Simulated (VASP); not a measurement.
SnO2:

```
CELL_PARAMETERS angstrom
-3.18517 -3.40073 3.44969
-3.24232 3.47285 -3.43179
3.26119 -3.46461 -3.44145
ATOMIC_POSITIONS crystal
Sn 0.76426 0.26538 0.00803
Sn 0.25788 0.75309 0.00594
Sn 0.00142 0.99508 0.50121
Sn 0.50936 0.49256 0.47750
O 0.99105 0.30546 0.80407
O 0.56016 0.74627 0.30404
O 0.49174 0.80442 0.81391
O 0.93504 0.74841 0.68706
O 0.05942 0.26954 0.30980
O 0.44655 0.25249 0.69870
O 0.48853 0.17718 0.19081
O 0.99459 0.69013 0.19893
```

- Program: VASP 6.6.1
- Task: relaxation of cell and atoms
- Functional: PBE
- Potentials or basis: VASP PAW PBE potentials, release 64 (Sn_d, O)
- Cutoff: 600 eV
- k mesh: 4 × 4 × 4
- Occupations: gaussian, width 0.1 eV
- Spin: no spin polarisation

At the start: pressure 2.7 GPa; volume 12.64 Å³/atom.

Question: Where does the relaxation end?

Answer: Over 18 steps the energy falls by 59.2 meV/atom and the volume is 12.60 Å³/atom (-0.3 %); space group P1 (No. 1, to 0.1 Å) before, P4_2/mnm (No. 136, to 0.1 Å).

Step by step:
```tsv
step	energy change (eV)	largest force (eV/Å)	pressure (GPa)	volume (Å³)
1	0.0000	3.4963	2.72	151.63
2	-0.3756	2.4891	-4.76	156.36
3	-0.5563	1.2284	-3.07	154.55
4	-0.6724	0.6781	1.57	150.22
5	-0.6774	0.5390	0.70	150.92
6	-0.6990	0.2708	-0.31	151.50
7	-0.6992	0.2384	-0.24	151.46
8	-0.7051	0.1139	-0.01	151.21
9	-0.7053	0.1540	0.03	151.17
10	-0.7079	0.0732	0.09	151.12
11	-0.7082	0.0769	0.12	151.10
12	-0.7093	0.0466	-0.09	151.30
13	-0.7094	0.0551	-0.18	151.38
14	-0.7099	0.0373	0.09	151.17
15	-0.7099	0.0374	0.09	151.17
16	-0.7102	0.0286	-0.02	151.25
17	-0.7102	0.0318	-0.04	151.26
18	-0.7103	0.0227	-0.01	151.24
```

Final structure:
```xyz
12
Lattice="-3.2420 -3.4160 3.4159 -3.2416 3.4155 -3.4158 3.2415 -3.4142 -3.4145" Properties=species:S:1:pos:R:3 pbc="T T T"
Sn   -3.2433   -1.7081    1.7030
Sn   -0.0013   -1.7068   -5.1181
Sn   -4.8620   -1.7066   -1.7078
Sn   -1.6199   -1.7082   -1.7067
O    -1.6189   -5.1187   -0.3858
O    -3.2401   -0.3858   -1.6964
O    -1.6252   -1.7060   -3.8010
O    -3.2418   -3.0290   -1.7041
O     0.0001   -0.3853   -1.7104
O     0.0012   -3.0287   -1.7144
O    -1.6184   -1.7114    0.3864
O    -1.6250    1.7055   -3.0306
```

The PBE cell relaxation behind this (12 atoms in its input) took 63 min on one MPI rank of AMD EPYC 9R45 (Zen 5). Launch command: `mpirun -np 1 vasp_std > vasp.out`. The host was shared with other jobs.
